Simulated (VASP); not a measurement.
A run of VASP 6.6.1:

Contents of INCAR:

```
SYSTEM = La8Ga7O24
PREC = Accurate
ENCUT = 520
EDIFF = 1E-6
ISMEAR = -1
SIGMA = 0.05
LREAL = Auto
LASPH = .TRUE.
NELM = 200
ALGO = Normal
ISIF = 2
LWAVE = .FALSE.
LCHARG = .FALSE.
ISPIN = 2
MAGMOM = 0 0 0 0 0 0 0 0 0 0 0 0 0 0 0 0.167 0.167 0 0 0 0 0 0 0.167 0 0 0 0.167 0 0 0 0.167 0 0.167 0 0 0 0 0
LORBIT = 11
NUPDOWN = 1.0
LMAXMIX = 6
GGA = PS
NBANDS = 190
ISYM = -1
GGA_COMPAT = .FALSE.
```

The input KPOINTS:

```
explicit points
1
Reciprocal
  0.25000000   0.25000000   0.25000000 1
```

File POSCAR:

```
La8Ga7O24
1.0
    7.7293080000      0.0000000000      0.0000000000
    0.0000000000      7.7293080000      0.0000000000
    0.0000000000      0.0000000000      7.7293080000
La Ga O
8 7 24
Direct
    0.0190590000      0.9895160000      0.0026050000
    0.9986200000      0.0280180000      0.4903720000
    0.0282160000      0.4808030000      0.0100490000
    0.9835740000      0.5090710000      0.5006860000
    0.5149650000      0.9927900000      0.0002450000
    0.4722270000      0.0187790000      0.4902590000
    0.5024080000      0.4749580000      0.0081310000
    0.4804360000      0.5095690000      0.4971490000
    0.2500390000      0.2500710000      0.7505230000
    0.2495690000      0.7502840000      0.2505250000
    0.2500870000      0.7497370000      0.7497250000
    0.7493850000      0.2504710000      0.2502130000
    0.7494810000      0.2501460000      0.7499400000
    0.7505770000      0.7509540000      0.2500810000
    0.7499720000      0.7510360000      0.7497860000
    0.2197800000      0.2240710000      0.9909880000
    0.2777180000      0.2747850000      0.5083150000
    0.2862810000      0.7853820000      0.9987430000
    0.2149010000      0.7123660000      0.5012680000
    0.7796260000      0.2916530000      0.9984100000
    0.7187010000      0.2099570000      0.5016250000
    0.6982550000      0.7189120000      0.9997700000
    0.8023700000      0.7835170000      0.5002600000
    0.9889490000      0.2814740000      0.2847420000
    0.9980330000      0.2797990000      0.7130540000
    0.9983320000      0.7202860000      0.2073390000
    0.0006210000      0.7184350000      0.7979050000
    0.5095680000      0.2221130000      0.2155940000
    0.5014900000      0.2210170000      0.7865150000
    0.5020020000      0.7794470000      0.2921800000
    0.4994490000      0.7820750000      0.7021310000
    0.2223160000      0.9903660000      0.2798920000
    0.2192780000      0.9978500000      0.7141770000
    0.2795750000      0.5096130000      0.2195800000
    0.2809090000      0.5018630000      0.7850390000
    0.7781160000      0.9989820000      0.2093530000
    0.7820070000      0.0007640000      0.7934480000
    0.7217490000      0.5028070000      0.2910840000
    0.7177940000      0.5005680000      0.7069150000
```

Potentials or basis: VASP PAW PBE potentials, release 64 (La, Ga_d, O).

The run is started by

```bash
$ cat potpaw_PBE.64/La/POTCAR potpaw_PBE.64/Ga_d/POTCAR potpaw_PBE.64/O/POTCAR > POTCAR
$ mpirun -np 1 vasp_std > vasp.out
```

Hardware: 1 thread of Intel(R) Xeon(R) Platinum 8488C (Sapphire Rapids) (shared host).

**Question.** How long does it take, and how much memory?

**Answer.** It took 16 min on 1 thread of Intel(R) Xeon(R) Platinum 8488C (Sapphire Rapids), with other jobs on the host, peak memory 0.79 GiB. Counts: scf iterations 44, k points 1.
